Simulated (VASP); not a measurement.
A run of VASP 6.6.1:

The input INCAR:

```
SYSTEM = NaAl2
ALGO     = Normal         ! electronic algorithm
EDIFF    = 1E-6           ! SCF threshold, eV
ENCUT    = 500            ! plane-wave cutoff, eV
GGA      = PE             ! functional
GGA_COMPAT= .FALSE.      
ISIF     = 2              ! what is computed and relaxed
ISMEAR   = 0              ! smearing method
LASPH    = .TRUE.         ! aspherical terms in the spheres
LCHARG   = .TRUE.         ! write CHGCAR
LELF     = .TRUE.         ! ELF
LREAL    = .FALSE.        ! projectors in reciprocal space
LVHAR    = .TRUE.       
LWAVE    = .FALSE.        ! write WAVECAR
NBANDS   = 14             ! bands
NELM     = 120            ! most SCF steps
PREC     = Accurate       ! precision mode
SIGMA    = 0.1            ! smearing width, eV
```

File KPOINTS:

```
k-points
0
G
  6 6 6
  0 0 0
```

Contents of POSCAR:

```
NaAl2
1.0
    4.2987171899      0.0000000000      0.0000000000
   -2.1493585949      3.7227982901      0.0000000000
    0.0000000000      0.0000000000      3.0827127347
Na Al
1 2
Direct
    0.0000000000      0.0000000000      0.0000000000
    0.3333333333      0.6666666667      0.4783000000
    0.6666666667      0.3333333333      0.5217000000
```

Potentials or basis: VASP PAW PBE potentials, release 64 (Na_pv, Al).

Launch:

```console
$ cat potpaw_PBE.64/Na_pv/POTCAR potpaw_PBE.64/Al/POTCAR > POTCAR
$ mpirun -np 1 vasp_std > vasp.out
```

Hardware: 1 thread of Intel Xeon 8481C, on a shared host.

How long does it take, and how much memory?

It took 13 s on 1 thread of Intel Xeon 8481C (shared host), peak memory 0.16 GiB. Counts: scf iterations 10, k points 34.
